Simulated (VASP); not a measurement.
# TaN (P6_3mc) in VASP: notebook

Runs on TaN. Level: PBEsol. Tasks: single point.

Everything below comes from runs of VASP 6.6.1. Logs are shortened: lines on timing, memory, paths and dates and some standing lists are left out, and cuts for length are marked.

## 1. The cell of the first run

It takes space group P6_3mc (No. 186, hexagonal). Conventional cell: a = 3.163 Å, b = 3.163 Å, c = 6.131 Å, α = 90.00°, β = 90.00°, γ = 120.00°. Ta (site symmetry 3m) has 4 N at 1.99 to 2.12 Å within 2.6 Å. Within 2.6 Å of N (site symmetry 3m) lie 4 Ta at 1.99 to 2.12 Å.

## 2. Single point, PBEsol (13.28 Å³/atom)

Contents of INCAR:

```
  PREC = Accurate
  ENCUT = 700
  EDIFF = 1E-6
  ISMEAR = 0
  SIGMA = 0.15
  LREAL = False
  LASPH = True
  NELM = 120
  ALGO = Normal
  ISIF = 2
  LWAVE = False
  LCHARG = False
  GGA = PS
  NBANDS = 26
  GGA_COMPAT = False
```

Contents of KPOINTS:

```
Automatic mesh
0
Gamma
  18 18 8
```

Contents of POSCAR:

```
TaN
1.0
    3.1630518843      0.0000000000      0.0000000000
   -1.5815259422      2.7392832853      0.0000000000
    0.0000000000      0.0000000000      6.1312285409
Ta N
2 2
Direct
    0.3333333333      0.6666666667      0.0301041378
    0.6666666667      0.3333333333      0.5301041378
    0.3333333333      0.6666666667      0.3548958622
    0.6666666667      0.3333333333      0.8548958622
```

Potentials or basis: VASP PAW PBE potentials, release 64 (Ta_sv_GW, N).

The run is started by

```sh
> cat potpaw_PBE.64/Ta_sv_GW/POTCAR potpaw_PBE.64/N/POTCAR > POTCAR
> mpirun -np 1 vasp_std > vasp.out
```

OUTCAR:

```text
PREC = Accurate
   ENCUT = 700
   EDIFF = 1E-6
   ISMEAR = 0
   LREAL = False
   LASPH = True
   NELM = 120
   ISIF = 2
   GGA = PS

 ion  position               nearest neighbor table
   1  0.333  0.667  0.030-   3 1.99   4 2.12   4 2.12   4 2.12
   2  0.667  0.333  0.530-   4 1.99   3 2.12   3 2.12   3 2.12
   3  0.333  0.667  0.355-   1 1.99   2 2.12   2 2.12   2 2.12
   4  0.667  0.333  0.855-   2 1.99   1 2.12   1 2.12   1 2.12

  LATTYP: Found a hexagonal cell.
 ALAT       =     3.1630518843
 C/A-ratio  =     1.9383901261

  Lattice vectors:

 A1 = (   3.1630518843,   0.0000000000,   0.0000000000)
 A2 = (  -1.5815259422,   2.7392832853,   0.0000000000)
 A3 = (   0.0000000000,   0.0000000000,   6.1312285409)

Analysis of symmetry for initial positions (statically):
=====================================================================
 Subroutine PRICEL returns:
 Original cell was already a primitive cell.

 Routine SETGRP: Setting up the symmetry group for a
 hexagonal supercell.

 Subroutine GETGRP returns: Found 12 space group operations
 (whereof  6 operations were pure point group operations)
 out of a pool of 24 trial point group operations.

The static configuration has the point symmetry C_3v.
 The point group associated with its full space group is C_6v.

Analysis of symmetry for dynamics (positions and initial velocities):
=====================================================================
 Subroutine PRICEL returns:
 Original cell was already a primitive cell.

 Routine SETGRP: Setting up the symmetry group for a
 hexagonal supercell.

 Subroutine GETGRP returns: Found 12 space group operations
 (whereof  6 operations were pure point group operations)
 out of a pool of 24 trial point group operations.

The dynamic configuration has the point symmetry C_3v.
 The point group associated with its full space group is C_6v.

 Subroutine INISYM returns: Found 12 space group operations
 (whereof  6 operations are pure point group operations),
 and found     1 'primitive' translations

----------------------------------------------------------------------------------------

                                     Primitive cell

  volume of cell :      53.1240

  direct lattice vectors                    reciprocal lattice vectors
     3.163051884  0.000000000  0.000000000     0.316150363  0.182529497  0.000000000
    -1.581525942  2.739283285  0.000000000     0.000000000  0.365058994  0.000000000
     0.000000000  0.000000000  6.131228541     0.000000000  0.000000000  0.163099450

  length of vectors
     3.163051884  3.163051884  6.131228541     0.365058994  0.365058994  0.163099450

  position of ions in fractional coordinates (direct lattice)
     0.333333333  0.666666667  0.030104138
     0.666666667  0.333333333  0.530104138
     0.333333333  0.666666667  0.354895862
     0.666666667  0.333333333  0.854895862

  ion indices of the primitive-cell ions
   primitive index   ion index
                 1           1
                 2           2
                 3           3
                 4           4

----------------------------------------------------------------------------------------

 KPOINTS: Automatic mesh

Automatic generation of k-mesh.
 Grid dimensions read from file:
 generate k-points for:   18   18    8

 Generating k-lattice:

  Cartesian coordinates                     Fractional coordinates (reciprocal lattice)
     0.017563909  0.010140528  0.000000000     0.055555556  0.000000000  0.000000000
     0.000000000  0.020281055  0.000000000     0.000000000  0.055555556  0.000000000
     0.000000000  0.000000000  0.020387431     0.000000000  0.000000000  0.125000000

  Length of vectors
     0.020281055  0.020281055  0.020387431

  Shift w.r.t. Gamma in fractional coordinates (k-lattice)
     0.000000000  0.000000000  0.000000000

 Subroutine IBZKPT returns following result:
 ===========================================

 Found    185 irreducible k-points:

 Following reciprocal coordinates:
            Coordinates               Weight
  0.000000  0.000000  0.000000      1.000000
  0.055556 -0.000000  0.000000      6.000000
  0.111111 -0.000000  0.000000      6.000000
  0.166667  0.000000  0.000000      6.000000
  0.222222 -0.000000  0.000000      6.000000
  0.277778  0.000000  0.000000      6.000000
[... 16 lines left out ...]
  0.333333  0.111111  0.000000     12.000000
  0.388889  0.111111  0.000000     12.000000
 [... further k-points ...]
   k-points           NKPTS =    185   k-points in BZ     NKDIM =    185   number of bands    NBANDS=     26
   number of dos      NEDOS =    301   number of ions     NIONS =      4
   total plane-waves  NPLWV =  42336
   dimension x,y,z NGX =    28 NGY =   28 NGZ =   54
   dimension x,y,z NGXF=    56 NGYF=   56 NGZF=  108
   ions per type =               2   2
   NGX,Y,Z   is equivalent  to a cutoff of  14.72, 14.72, 14.64 a.u.
   NGXF,Y,Z  is equivalent  to a cutoff of  29.43, 29.43, 29.28 a.u.
 SYSTEM =  unknown system
   PREC   = accura    normal or accurate (medium, high low for compatibility)
   ISTART =      0    job   : 0-new  1-cont  2-samecut
   ICHARG =      2    charge: 1-file 2-atom 10-const
   ISPIN  =      1    spin polarized calculation?
   LNONCOLLINEAR =      F non collinear calculations
   LSORBIT =      F    spin-orbit coupling
   LASPH  =      T    aspherical Exc in radial PAW
   ENCUT  =  700.0 eV  51.45 Ry    7.17 a.u.   6.82  6.82 13.23*2*pi/ulx,y,z
   NELM   =    120;   NELMIN=  2; NELMDL= -5     # of ELM steps
   EDIFF  = 0.1E-05   stopping-criterion for ELM
   LREAL  =      F    real-space projection
   EDIFFG = 0.1E-04   stopping-criterion for IOM
   NSW    =      0    number of steps for IOM
   IBRION =     -1    ionic relax: 0-MD 1-quasi-New 2-CG
   NFREE  =      0    steps in history (QN), initial steepest desc. (CG)
   ISIF   =      2    stress and relaxation
   ISYM   =      2    0-nonsym 1-usesym 2-fastsym
   POTIM  = 0.5000    time-step for ionic-motion
   TEBEG  =    0.0;   TEEND  =   0.0 temperature during run
   PSTRESS=    0.0 pullay stress
   NELECT =      36.0000    total number of electrons
   NUPDOWN=      -1.0000    fix difference up-down
   EMIN   =  10.00;   EMAX   =-10.00  energy-range for DOS
   EFERMI =   0.00;   METHOD = LEGACY
   ISMEAR =     0;   SIGMA  =   0.15  broadening in eV -4-tet -1-fermi 0-gaus
   EFERMI_NEDOS =   21; number of points for ismear=-14 and -15
   IALGO  =     38    algorithm
   IMIX   =      4    mixing-type and parameters
     AMIX     =   0.40;   BMIX     =  1.00
     AMIX_MAG =   1.60;   BMIX_MAG =  1.00
  volume/ion in A,a.u.               =      13.28        89.62
  Fermi-wavevector in a.u.,A,eV,Ry     =   1.437955  2.717342 28.132979  2.067716
  Thomas-Fermi vector in A             =   2.556976
   LORBIT       =      0    0 simple, 1 ext, 2 COOP (PROOUT), +10 PAW based schemes
   GGA     = PS    functional components
   LHFCALC =     F    Hartree Fock is set to
   AEXX    =    0.0000 exact exchange contribution
   IVDW    =     0    specifies the selected vdW correction
   LEPSILON=     F    determine dielectric tensor
   LRPA    =     F    only Hartree local field effects (RPA)
 non-spin polarized calculation
 Gauss-broadening in eV      SIGMA  =   0.15
  energy-cutoff  :      700.00
  volume of cell :       53.12
 maximum number of plane-waves:      2262
 NGX is ok and might be reduce to    28

 number of electron      36.0000001 magnetization

 Free energy of the ion-electron system (eV)
  ---------------------------------------------------
  ext. energy  EPLUGINS =         0.00000000
  ---------------------------------------------------
  free energy    TOTEN  =       -50.83341595 eV

  energy without entropy =      -50.82380492  energy(sigma->0) =      -50.82861043

 E-fermi :   9.5642     XC(G=0): -12.5026

 val. band max:        9.5504212763   @ k =   0.0556   0.0556   0.3750
 cond. band min:       9.5728365261   @ k =   0.0556  -0.0000   0.0000
 fundamental gap:      0.0224152498
 Fermi energy:         9.5641724937

 k-point     1 :       0.0000    0.0000    0.0000
  band No.  band energies     occupation
      1     -59.1901      2.00000
      2     -59.1809      2.00000
      3     -25.9754      2.00000
      4     -25.6637      2.00000
      5     -25.4281      2.00000
      6     -25.4281      2.00000
[... 18 lines left out ...]
     25      14.5542      0.00000
     26      16.0094      0.00000

 k-point     2 :       0.0556   -0.0000    0.0000
  band No.  band energies     occupation
      1     -59.1892      2.00000
      2     -59.1802      2.00000
      3     -25.9710      2.00000
      4     -25.6633      2.00000
      5     -25.4438      2.00000
      6     -25.4320      2.00000
[... 18 lines left out ...]
     25      14.7594      0.00000
     26      15.7444      0.00000

 k-point     3 :       0.1111   -0.0000    0.0000
  band No.  band energies     occupation
      1     -59.1865      2.00000
      2     -59.1778      2.00000
      3     -25.9581      2.00000
      4     -25.6623      2.00000
      5     -25.4889      2.00000
      6     -25.4649      2.00000
[... 18 lines left out ...]
     25      15.3094      0.00000
     26      15.4542      0.00000

 k-point     4 :       0.1667    0.0000    0.0000
  band No.  band energies     occupation
      1     -59.1824      2.00000
      2     -59.1743      2.00000
      3     -25.9381      2.00000
      4     -25.6614      2.00000
      5     -25.5572      2.00000
      6     -25.5352      2.00000
[... 18 lines left out ...]
     25      15.1957      0.00000
     26      16.0829      0.00000
[... 496 lines left out ...]
      1     -59.1653      2.00000
      2     -59.1604      2.00000
      3     -25.8657      2.00000
      4     -25.8004      2.00000
      5     -25.7756      2.00000
      6     -25.6663      2.00000
[... 18 lines left out ...]
     25      15.0917      0.00000
     26      15.8033      0.00000

 k-point    23 :       0.3333    0.1111    0.0000
  band No.  band energies     occupation
      1     -59.1612      2.00000
      2     -59.1573      2.00000
      3     -25.8881      2.00000
      4     -25.8523      2.00000
      5     -25.7870      2.00000
      6     -25.6733      2.00000
[... 18 lines left out ...]
     25      15.1448      0.00000
     26      15.3371      0.00000

 k-point    24 :       0.3889    0.1111    0.0000
  band No.  band energies     occupation
      1     -59.1584      2.00000
      2     -59.1554      2.00000
      3     -25.9187      2.00000
      4     -25.8863      2.00000
      5     -25.7749      2.00000
      6     -25.6809      2.00000
[... 18 lines left out ...]
     25      14.6651      0.00000
     26      15.4219      0.00000

 [... further k-points ...]

------------------------ aborting loop because EDIFF is reached ----------------------------------------

  FORCE on cell =-STRESS in cart. coord.  units (eV):
  Direction    XX          YY          ZZ          XY          YZ          ZX
  --------------------------------------------------------------------------------------
  -------------------------------------------------------------------------------------
  Total       -2.9293730     -2.9293730     -3.9566739      0.0000000      0.0000000      0.0000000
  in kB      -88.3475452    -88.3475452   -119.3301172      0.0000000      0.0000000      0.0000000
  external PRESSURE =     -98.6750692 kB  Pullay stress =       0.0000000 kB

 VOLUME and BASIS-vectors are now :
 -----------------------------------------------------------------------------
  energy-cutoff  :      700.00
  volume of cell :       53.12
      direct lattice vectors                 reciprocal lattice vectors
     3.163051884  0.000000000  0.000000000     0.316150363  0.182529497  0.000000000
    -1.581525942  2.739283285  0.000000000     0.000000000  0.365058994  0.000000000
     0.000000000  0.000000000  6.131228541     0.000000000  0.000000000  0.163099450

 POSITION                                       TOTAL-FORCE (eV/Angst)
 -----------------------------------------------------------------------------------
     -0.00000      1.82619      0.18458         0.000000     -0.000000      0.027103
      1.58153      0.91309      3.25019        -0.000000      0.000000      0.027103
     -0.00000      1.82619      2.17595         0.000000     -0.000000     -0.027103
      1.58153      0.91309      5.24156        -0.000000     -0.000000     -0.027103
 -----------------------------------------------------------------------------------
    total drift:                               -0.000001      0.000000      0.000170

  FREE ENERGIE OF THE ION-ELECTRON SYSTEM (eV)
  ---------------------------------------------------
  free  energy   TOTEN  =       -50.8334159474 eV

  energy  without entropy=      -50.8238049196  energy(sigma->0) =      -50.82861043
```

Wall time 3.3 min (1 thread of Intel Xeon 6975P-C (Granite Rapids), shared host); peak memory 0.47 GiB.

Results:

```yaml
Free_energy: -50.8334 eV
Pressure: -9.9 GPa
Largest_force: 0.027 eV/Å
Band_gap_on_the_k_mesh: zero (bands 18 and 19 overlap by 0.46 eV)
```

Forces in eV/Å, atoms in the order of the input:
```
Ta   0.000  0.000  0.027
Ta   0.000  0.000  0.027
N    0.000  0.000 -0.027
N    0.000  0.000 -0.027
```

Caveat: the cell stands under tension; the PAW data sets were made with another functional, which shifts forces and pressure a little; spin-orbit coupling is left out, which moves the levels of the heavy elements.

## 3. Single point, PBEsol (14.30 Å³/atom)

This run uses another cell than the first one, of 14.30 Å³/atom.

Contents of INCAR:

```
SYSTEM = TaN
ALGO = Normal ; EDIFF = 1E-6
ENCUT = 700 ; GGA = PS
GGA_COMPAT = .False. ; ISIF = 2
ISMEAR = 0 ; LASPH = .True.
LCHARG = .False. ; LREAL = .False.
LWAVE = .False. ; NBANDS = 26
NELM = 120 ; PREC = Accurate
SIGMA = 0.15
```

Contents of KPOINTS:

```
k-points
0
Gamma
  18 18 8
  0 0 0
```

Contents of POSCAR:

```
TaN
1.0
    3.2859347901      0.0000000000      0.0000000000
   -1.6429673951      2.8457030034      0.0000000000
    0.0000000000      0.0000000000      6.1184105792
Ta N
2 2
Direct
    0.3333333333      0.6666666667      0.0301041378
    0.6666666667      0.3333333333      0.5301041378
    0.3333333333      0.6666666667      0.3548958622
    0.6666666667      0.3333333333      0.8548958622
```

Potentials or basis: VASP PAW PBE potentials, release 64 (Ta_sv_GW, N).

The run is started by

```sh
> cat potpaw_PBE.64/Ta_sv_GW/POTCAR potpaw_PBE.64/N/POTCAR > POTCAR
> mpirun -np 1 vasp_std > vasp.out
```

It took 7.6 min on 1 thread of Intel Xeon Platinum 8259CL at 2.50GHz (Skylake/Cascade Lake), shared host; peak memory 0.49 GiB.

It converged, with:

- Free energy: -50.4073 eV
- Pressure: -22.4 GPa
- Largest force: 0.455 eV/Å
- Band gap on the k mesh: zero (bands 18 and 19 overlap by 0.51 eV)

Forces in eV/Å, atoms in the order of the input:
```
Ta   0.000  0.000 -0.455
Ta   0.000  0.000 -0.455
N    0.000  0.000  0.455
N    0.000  0.000  0.455
```

Stress tensor (GPa, compression positive):
```
-23.90   0.00   0.00
  0.00 -23.90   0.00
  0.00   0.00 -19.34
```

Levels at points of the mesh, in eV from the Fermi level:
| k point | band 15 | band 16 | band 17 | band 18 | band 19 | band 20 | band 21 | band 22 |
| --- | --- | --- | --- | --- | --- | --- | --- | --- |
| (0.00, 0.00, 0.00) | -4.25 | -4.25 | -0.89 | -0.71 | 0.02 | 0.02 | 1.87 | 1.87 |
| (0.50, 0.00, 0.00) | -4.63 | -3.52 | -2.03 | -0.48 | 1.21 | 1.92 | 2.28 | 2.77 |
| (0.00, 0.00, 0.50) | -4.74 | -4.74 | 0.26 | 0.26 | 0.83 | 0.83 | 0.83 | 0.83 |
| (0.50, 0.00, 0.50) | -4.55 | -4.55 | -0.73 | -0.73 | 1.42 | 1.42 | 2.72 | 2.72 |

Caveat: the cell stands under tension; the PAW data sets were made with another functional, which shifts forces and pressure a little; spin-orbit coupling is left out, which moves the levels of the heavy elements.

The gap in the log of VASP goes by the Fermi energy; the results here count the filled bands.